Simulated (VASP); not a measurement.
LiNbO3:

```
Li Nb O
1.0
     2.56890    1.48316    4.49957
    -2.56890    1.48316    4.49957
     0.00000   -2.96631    4.49957
Li Nb O
2 2 6
Direct
  0.25000 0.25000 0.25000
  0.75000 0.75000 0.75000
  0.00000 0.00000 0.00000
  0.50000 0.50000 0.50000
  0.12435 0.37565 0.75000
  0.75000 0.12435 0.37565
  0.37565 0.75000 0.12435
  0.25000 0.87565 0.62435
  0.87565 0.62435 0.25000
  0.62435 0.25000 0.87565
```

| Property | Result |
| --- | --- |
| Program | VASP 6.6.1 |
| Task | relaxation of cell and atoms |
| Functional | r2SCAN |
| Potentials or basis | VASP PAW PBE potentials, release 64 (Li_sv, Nb_sv, O) |
| Cutoff | 600 eV |
| k mesh | 6 × 6 × 6 |
| Occupations | gaussian, width 0.02 eV |
| Spin | no spin polarisation |

At the start: pressure 5.7 GPa; volume 10.29 Å³/atom.

Task: Where does the relaxation end?

Result: Over 10 steps the energy falls by 5.2 meV/atom and the volume is 10.60 Å³/atom (+3.1 %); space group R-3c (No. 167, to 0.1 Å) before and after.

Step by step:
```csv
step,energy change (eV),largest force (eV/Å),pressure (GPa),volume (Å³)
1,0.0000,0.0471,5.67,102.86
2,0.0212,0.3780,-6.20,108.38
3,-0.0419,0.1528,0.00,105.28
4,-0.0476,0.1032,0.01,105.52
5,-0.0513,0.0088,-0.01,105.98
6,-0.0514,0.0187,-0.01,105.93
7,-0.0519,0.0063,0.07,105.95
8,-0.0520,0.0030,0.12,105.96
9,-0.0519,0.0102,-0.24,106.13
10,-0.0520,0.0002,0.02,106.00
```

Final structure:
```
Li Nb O
1.0
     2.59122    1.49604    4.55743
    -2.59122    1.49604    4.55743
     0.00000   -2.99208    4.55743
Li Nb O
2 2 6
Direct
  0.25000 0.25000 0.25000
  0.75000 0.75000 0.75000
  0.00000 0.00000 0.00000
  0.50000 0.50000 0.50000
  0.12822 0.37178 0.75000
  0.75000 0.12822 0.37178
  0.37178 0.75000 0.12822
  0.25000 0.87178 0.62822
  0.87178 0.62822 0.25000
  0.62822 0.25000 0.87178
```

Caveat: the cutoff is under 1.25 times the usual one of these potentials, so pressure, stress and relaxed cells hold a basis-set (Pulay) error; the PAW data sets were made with another functional, which shifts forces and pressure a little.

The r2SCAN cell relaxation behind this (10 atoms in its input) took 53 min on one MPI rank of Intel Xeon 6975P-C (Granite Rapids). Command: `mpirun -np 1 vasp_std > vasp.out`. The host was shared, so the time is rough.
